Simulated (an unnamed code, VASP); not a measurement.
# Two plane-wave programs on MoSe2

INCAR

```
SYSTEM = MoSe2
PREC = Accurate ; ENCUT = 400
EDIFF = 1E-6 ; ISMEAR = 0
SIGMA = 0.02 ; LREAL = .FALSE.
LASPH = .TRUE. ; NELM = 120
ALGO = Normal ; ISIF = 2
LWAVE = .FALSE. ; LCHARG = .FALSE.
LDIPOL = .TRUE. ; IDIPOL = 3
DIPOL = 0.5 0.5 0.500 ; GGA = PE
IVDW = 12 ; NBANDS = 20
GGA_COMPAT = .FALSE. ; NELMDL = -8
```

File KPOINTS:

```
Automatic mesh
0
G
  9 9 1
  0 0 0
```

POSCAR

```
MoSe2
1.0
    3.1950000000      0.0000000000      0.0000000000
   -1.5975000000      2.7669511651      0.0000000000
    0.0000000000      0.0000000000     32.6832869434
Se Mo
2 1
Direct
    0.3333333333      0.6666666667      0.4460772329
    0.3333333333      0.6666666667      0.5538999254
    0.0000000000      0.0000000000      0.4999876001
```

Input for the unnamed code:

```yaml
crystal:
  lattice:
    - [3.195, 0.0, 0.0]
    - [-1.5975, 2.7669511651, 0.0]
    - [0.0, 0.0, 32.6832869434]
  atoms:
    - { symbol: Se, position: [0.3333333333, 0.6666666667, 0.4460772329] }
    - { symbol: Mo, position: [0.0, 0.0, 0.4999876001] }
    - { symbol: Se, position: [0.3333333333, 0.6666666667, 0.5538999254] }
  periodic: [true, true, false]
basis:
  ecutwfc: 420
kpoints:
  mp_grid: { grid: [9, 9, 1] }
hamiltonian:
  xc: pbe
  pseudopotentials: { kind: paw, paw: { folder: soft_1 } }
  dispersion: d3bj
scf:
  occupations: { method: gaussian, width: 0.02 }
output:
  forces: true
  stress: true
  eigenvalues: true
```

Alike in both runs: task single point; functional PBE; dispersion D3(BJ); k mesh 9 × 9 × 1; occupations gaussian, width 0.02 eV; no spin polarisation.

|  | VASP | unnamed code |
| --- | --- | --- |
| version | VASP 6.6.1 | unnamed code |
| potentials or method | VASP PAW PBE potentials, release 64 (Se, Mo_sv), cutoff 400 eV | scalar-relativistic, plane waves, PAW |
| valence electrons in the cell | 26 | 46 |

|  | VASP | unnamed code | unnamed code less VASP |
| --- | --- | --- | --- |
| gap on the k mesh at the Fermi level (eV) | 1.33 | 1.33 | -0.002 |
| least direct gap on the mesh (eV) | 1.89 | 1.89 | -0.001 |
| rms of the force components (eV/Å) | 0.382 | 0.400 | +0.0181 |

VASP's potentials hold 26 valence electrons a cell and the unnamed code's 46, so a difference there can come from the potentials and not from the codes. The unnamed code's warnings: structure snapped to symmetry.

How long it took:

|  | unnamed code | VASP |
| --- | --- | --- |
| wall time | 10 s | not given |
| run on | 2 threads | 1 core |
| processor | Arm Neoverse N1 | Intel Xeon 8259CL |
| launch command | `dft run input.yaml --threads 2 --pin off --max-ram 6144MiB --backend cpu --events-out ev --progress --plain --runs-dir out` | `mpirun -np 1 vasp_std > vasp.out` |

Each run was timed once on a shared host, so it is rough. A run may also have computed things that aren't shown. The unnamed code was a development build.
